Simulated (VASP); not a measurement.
Here is a VASP 6.6.1 calculation.

INCAR

```
ALGO = Normal
EDIFF = 1E-6
EDIFFG = -0.08
ENCUT = 520
GGA = PE
IBRION = 2
ISIF = 2
ISMEAR = -1
LASPH = T
LCHARG = F
LREAL = Auto
LWAVE = F
NELM = 80
NSW = 45
PREC = Accurate
SIGMA = 0.05
```

Contents of KPOINTS:

```
k-points
0
Gamma
  2 2 2
```

POSCAR

```
TiSi16
1.0
    0.0000000000      5.4300000000      5.4300000000
    5.4300000000      0.0000000000      5.4300000000
    5.4300000000      5.4300000000      0.0000000000
Si Ti
16 1
Direct
    0.0000000000      0.0000000000      0.0000000000
    0.1250000000      0.1250000000      0.1250000000
    0.0000000000      0.0000000000      0.5000000000
    0.1250000000      0.1250000000      0.6250000000
    0.0000000000      0.5000000000      0.0000000000
    0.1250000000      0.6250000000      0.1250000000
    0.0000000000      0.5000000000      0.5000000000
    0.1250000000      0.6250000000      0.6250000000
    0.5000000000      0.0000000000      0.0000000000
    0.6250000000      0.1250000000      0.1250000000
    0.5000000000      0.0000000000      0.5000000000
    0.6250000000      0.1250000000      0.6250000000
    0.5000000000      0.5000000000      0.0000000000
    0.6250000000      0.6250000000      0.1250000000
    0.5000000000      0.5000000000      0.5000000000
    0.6250000000      0.6250000000      0.6250000000
    0.7421886000      0.2538120000      0.7484428000
```

Potentials or basis: VASP PAW PBE potentials, release 64 (Si, Ti_sv).

Launch:

```console
$ cat potpaw_PBE.64/Si/POTCAR potpaw_PBE.64/Ti_sv/POTCAR > POTCAR
$ mpirun -np 1 vasp_std > vasp.out
```

Task: Predict the energy gained by relaxing.

Result: 22.4 meV/atom.

Task: Predict the band gap on the k mesh.

Result: Zero (bands 38 and 39 overlap by 0.43 eV).

Final structure:
```xyz
17
Lattice="0.0000 5.4300 5.4300 5.4300 0.0000 5.4300 5.4300 5.4300 0.0000" Properties=species:S:1:pos:R:3 pbc="T T T"
Si    5.4310    0.0350    5.4288
Si    1.3729    1.3405    1.3714
Si    8.1082    2.7122    5.4278
Si    4.0335    4.1106    1.3963
Si    2.7148    0.0005    2.7152
Si    4.0585    1.3408    4.0570
Si    5.4318    2.7125    2.7514
Si    6.8039    4.0860    4.0557
Si    5.4292    2.7131    8.1063
Si    1.4000    4.1138    4.0298
Si    2.7172    5.4203    2.7110
Si    4.0268    6.7408    4.0263
Si    2.7533    2.7133    5.4304
Si    4.0559    4.0873    6.8037
Si    5.4299    5.3896    5.4294
Si    6.8326    6.7417    6.8320
Ti    5.4326    8.1361    5.4260
```

Caveat: the k points lie up to 0.50 Å⁻¹ apart.

Cost: the PBE relaxation behind this (17 atoms in its input) took 14 min (wall time) on one MPI rank of Intel Xeon Platinum 8488C (Sapphire Rapids). The host was shared with other jobs, which can slow a run.
